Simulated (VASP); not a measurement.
Here is a VASP 6.6.1 calculation.

Contents of INCAR:

```
PREC = Accurate
ENCUT = 600
EDIFF = 1E-6
ISMEAR = 0
SIGMA = 0.3
LREAL = False
LASPH = True
NELM = 120
ALGO = Normal
ISIF = 2
LWAVE = False
LCHARG = False
GGA = RP
NBANDS = 16
GGA_COMPAT = False
```

The input KPOINTS:

```
Automatic mesh
0
Gamma
  11 11 4
```

The input POSCAR:

```
C
1.0
    2.4700000000      0.0000000000      0.0000000000
   -1.2350000000      2.1390830000      0.0000000000
    0.0000000000      0.0000000000      6.7900000000
C
4
Direct
    0.0000000000      0.0000000000      0.0000000000
    0.0000000000      0.0000000000      0.5000000000
    0.3333333333      0.6666666667      0.0050000000
    0.6666666667      0.3333333333      0.5050000000
```

Potentials or basis: VASP PAW PBE potentials, release 64 (C).

Command:

```console
$ cat potpaw_PBE.64/C/POTCAR > POTCAR
$ mpirun -np 1 vasp_std > vasp.out
```

Question: Predict the largest force.

Answer: 0.557 eV/Å.

Question: Predict the pressure.

Answer: 3.4 GPa.

Forces in eV/Å, atoms in the order of the input:
```
C    0.000  0.000  0.557
C    0.000  0.000  0.557
C    0.000  0.000 -0.557
C    0.000  0.000 -0.557
```

Caveat: the cell stands under pressure; so wide a smearing shifts energies and pressures; this functional lacks dispersion, which binds layers or chains, so the pressure and a relaxed spacing across them are unreliable; the PAW data sets were made with another functional, which shifts forces and pressure a little.

The RPBE single point behind this (4 atoms in its input) needed 52 s of wall time on one MPI rank of Intel Xeon 8481C. The host was shared with other jobs, which can slow a run.
